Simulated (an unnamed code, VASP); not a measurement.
## BPt: VASP beside the unnamed code

```
B Pt
1.0
    -1.61132    1.61132    2.25163
     1.61132   -1.61132    2.25163
     1.61132    1.61132   -2.25163
B Pt
1 1
Direct
  0.50000 0.50000 0.00000
  0.00000 0.00000 0.00000
```

Alike in both runs: task electric field gradients; functional PBE; k mesh 12 × 12 × 12; occupations fermi-dirac, width 0.05 eV; no spin polarisation.

|  | VASP | unnamed code |
| --- | --- | --- |
| version | VASP 6.6.1 | unnamed code |
| potentials or method | VASP PAW PBE potentials, release 64 (B, Pt), cutoff 420 eV | all-electron PAW datasets made for the crystal |

|  | VASP | unnamed code | unnamed code less VASP |
| --- | --- | --- | --- |
| gap on the k mesh at the Fermi level (eV) | none | none | - |
| size of Vzz on the site where it differs most (V/Å²) | 32.7 | 21.5 | -11.23 |

A gap of «none» marks a metal or a gap that the smearing closes. The unnamed code ran all-electron here, and VASP with PAW potentials.

Spin-orbit coupling is off throughout.

Cost of the runs:

|  | VASP | unnamed code |
| --- | --- | --- |
| wall time | not given | 31 s |
| run on | 1 core | 1 thread |
| processor | Intel Xeon 8481C | Intel Xeon at 2.5 GHz (Skylake/Cascade Lake) |
| launch command | `mpirun -np 1 vasp_std > vasp.out` | `dft run input.yaml --threads 1 --pin off --max-ram 3072MiB --backend cpu --events-out ev --progress --plain --runs-dir out` |

Each time is that of a single run on a shared host, so it is rough. A run may also have computed things that aren't shown. The unnamed code was a development build. These times show the scale of the cost.
